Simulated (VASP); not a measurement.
Wanted: the native input for a VASP 6.6.1 run.

| Property | Result |
| --- | --- |
| Task | single point |
| Functional | PBE |
| Dispersion | D4 |
| Potentials or basis | VASP PAW PBE potentials, release 64 (O, Cd, Te) |
| Cutoff | 600 eV |
| k mesh | 4 × 4 × 4 |
| Occupations | fermi-dirac, width 0.02 eV |
| Spin | no spin polarisation |
| Dipole correction | no |
| Further INCAR settings | ALGO = Normal; EDIFF = 1e-06; NBANDS = 26 |

The structure of Cd2TeO lies in POSCAR:

```
Cd2TeO
1.0
    4.2051349867      0.0000000000      0.0000000000
    0.0000000000      4.2051349867      0.0000000000
    0.0000000000      0.0000000000      5.4007120652
O Cd Te
1 2 1
Direct
    0.0000000000      0.0000000000      0.0000000000
    0.0000000000      0.5000000000      0.8398944457
    0.5000000000      0.0000000000      0.1601055543
    0.5000000000      0.5000000000      0.5000000000
```

The input as run:

INCAR

```
SYSTEM = Cd2TeO
  ALGO = Normal
  EDIFF = 1E-6
  ENCUT = 600
  GGA = PE
  GGA_COMPAT = .FALSE.
  ISIF = 2
  ISMEAR = -1
  IVDW = 13
  LASPH = .TRUE.
  LCHARG = .FALSE.
  LREAL = .FALSE.
  LWAVE = .FALSE.
  NBANDS = 26
  NELM = 120
  PREC = Accurate
  SIGMA = 0.02
```

KPOINTS

```
k-points
0
G
  4 4 4
  0 0 0
```

Potentials or basis: VASP PAW PBE potentials, release 64 (O, Cd, Te).

Launch:

```sh
$ cat potpaw_PBE.64/O/POTCAR potpaw_PBE.64/Cd/POTCAR potpaw_PBE.64/Te/POTCAR > POTCAR
$ mpirun -np 1 vasp_std > vasp.out
```

Results of the run:

| Property | Result |
| --- | --- |
| Pressure | 0.2 GPa |
| Largest force | 0.112 eV/Å |
| Band gap on the k mesh | zero (bands 18 and 19 overlap by 0.16 eV) |
| Dispersion energy per atom | -0.321 eV |

Caveat: the k points lie up to 0.37 Å⁻¹ apart; semilocal functionals underestimate gaps, and a narrow one can read as zero; spin-orbit coupling is left out, which moves the levels of the heavy elements.

It took 40 s on 1 thread of Intel(R) Xeon(R) Processor (Emerald Rapids), on a shared host, peak memory 0.27 GiB.
